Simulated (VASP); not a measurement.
A run of VASP 6.6.1:

Contents of INCAR:

```
  ALGO = Normal
  EDIFF = 1E-7
  EDIFFG = -0.08
  ENCUT = 500
  GGA = PE
  GGA_COMPAT = False
  IBRION = 2
  ISIF = 3
  ISMEAR = 0
  LASPH = True
  LCHARG = False
  LREAL = False
  LWAVE = False
  NELM = 120
  NELMIN = 4
  NSW = 36
  PREC = Accurate
  SIGMA = 0.2
```

The input KPOINTS:

```
k-points
0
Gamma
  3 3 4
```

POSCAR

```
Si3Sb2Te
1.0
    5.9000000000      0.0000000000      0.0000000000
   -2.9500000000      5.1095498800      0.0000000000
    0.0000000000      0.0000000000      4.4400000000
Si Sb Te
3 2 1
Direct
    0.5000000000      0.0000000000      0.5000000000
    0.5000000000      0.5000000000      0.5000000000
    0.0000000000      0.5000000000      0.5000000000
    0.3333333300      0.6666666700      0.0000000000
    0.6666666700      0.3333333300      0.0000000000
    0.0000000000      0.0000000000      0.0000000000
```

Potentials or basis: VASP PAW PBE potentials, release 64 (Si, Sb, Te).

Command:

```bash
$ cat potpaw_PBE.64/Si/POTCAR potpaw_PBE.64/Sb/POTCAR potpaw_PBE.64/Te/POTCAR > POTCAR
$ mpirun -np 1 vasp_std > vasp.out
```

Hardware: 1 thread of Intel Xeon 8481C (shared host).

Problem. How long does it take, and how much memory?

Solution. Run time: 2.1 min on 1 thread of Intel Xeon 8481C, with other jobs on the host, peak memory 0.28 GiB. Counts: scf iterations 98, k points 9, ion steps 10.
